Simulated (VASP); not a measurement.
**CuI: single point with PBEsol**

The system is CuI.

```xyz
2
Lattice="0.0000 3.0516 3.0516 3.0516 0.0000 3.0516 3.0516 3.0516 0.0000" Properties=species:S:1:pos:R:3 pbc="T T T"
I     0.0000    0.0000    0.0000
Cu    4.5774    4.5774    4.5774
```

```json
{
 "Program": "VASP 6.6.1",
 "Task": "single point",
 "Functional": "PBEsol",
 "Potentials or basis": "VASP PAW PBE potentials, release 64 (I, Cu)",
 "Cutoff": "600 eV",
 "k mesh": "8 × 8 × 8",
 "Occupations": "fermi-dirac, width 0.05 eV",
 "Spin": "no spin polarisation",
 "Dipole correction": "no",
 "Further INCAR settings": "ALGO = Normal; EDIFF = 1e-06; NBANDS = 16"
}
```

| Property | Result |
| --- | --- |
| Pressure | -2.8 GPa |
| Band gap on the k mesh | 0.98 eV |

Levels at points of the mesh, in eV from the valence-band top:
| k point | band 7 | band 8 | band 9 | band 10 | band 11 | band 12 |
| --- | --- | --- | --- | --- | --- | --- |
| (0.00, 0.00, 0.00) | 0.00 | 0.00 | 0.00 | 0.98 | 4.85 | 4.85 |
| (0.50, 0.00, 0.00) | -1.73 | -0.68 | -0.68 | 2.07 | 5.37 | 5.37 |
| (0.50, 0.50, 0.00) | -1.71 | -1.45 | -1.45 | 2.65 | 2.86 | 8.94 |

Wall time 33 s on 1 thread of AMD EPYC 7R13 Processor (Zen 3), on a shared host, peak memory 0.19 GiB.

Caveat: the PAW data sets were made with another functional, which shifts forces and pressure a little; spin-orbit coupling is left out, which moves the levels of the heavy elements. A hybrid or GW would open this gap; PBEsol tends to underestimate it.
